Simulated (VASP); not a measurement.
Wanted: the native input for a VASP 6.6.1 run.

```yaml
Task: single point
Functional: r2SCAN
Potentials_or_basis: VASP PAW PBE potentials, release 64 (Ti_sv)
Cutoff: 520 eV
k_mesh: 20 × 20 × 20
Occupations: gaussian, width 0.15 eV
Spin: no spin polarisation
Dipole_correction: no
Further_INCAR_settings: ALGO = Normal; EDIFF = 1e-06; NBANDS = 12
```

Ti:

```
CELL_PARAMETERS angstrom
0.00000 1.92850 2.08075
1.92850 0.00000 2.08075
1.92850 1.92850 0.00000
ATOMIC_POSITIONS crystal
Ti 0.00000 0.00000 0.00000
```

This cell differs from its parent crystal: strain -0.050 along x and y, +0.025 along z.

The input as run:

POSCAR

```
Ti
1.0
    0.0000000000      1.9285000000      2.0807500000
    1.9285000000      0.0000000000      2.0807500000
    1.9285000000      1.9285000000      0.0000000000
Ti
1
Direct
    0.0000000000      0.0000000000      0.0000000000
```

INCAR.step1

```
  PREC = Accurate
  ENCUT = 520
  ISMEAR = 0
  SIGMA = 0.15
  LREAL = False
  LASPH = True
  NELM = 100
  NBANDS = 12
  GGA = PE
  ALGO = Normal
  EDIFF = 1E-4
  LWAVE = True
  LCHARG = False
```

INCAR.step2

```
  PREC = Accurate
  ENCUT = 520
  EDIFF = 1E-6
  ISMEAR = 0
  SIGMA = 0.15
  LREAL = False
  LASPH = True
  NELM = 100
  ALGO = Normal
  ISIF = 2
  LWAVE = False
  LCHARG = True
  METAGGA = R2SCAN
  LMIXTAU = True
  LELF = True
  LVHAR = True
  NBANDS = 12
  ISTART = 1
```

KPOINTS

```
regular mesh
0
Gamma
  20 20 20
```

Potentials or basis: VASP PAW PBE potentials, release 64 (Ti_sv).

Run with:

```bash
$ cat potpaw_PBE.64/Ti_sv/POTCAR > POTCAR
$ cp INCAR.step1 INCAR
$ mpirun -np 1 vasp_std > vasp.out
$ cp INCAR.step2 INCAR
$ mpirun -np 1 vasp_std > vasp.out
```

Results of the run:

The pressure is 15.9 GPa. The band gap on the k mesh is zero (bands 6 and 7 overlap by 1.61 eV).

Caveat: the cell differs from its parent crystal (strain -0.050 along x and y, +0.025 along z); the cell stands under pressure; the PAW data sets were made with another functional, which shifts forces and pressure a little.

Run time: 5.2 min on 1 thread of Intel(R) Xeon(R) Platinum 8375C CPU @ 2.90GHz (Ice Lake) (shared host), peak memory 0.23 GiB.
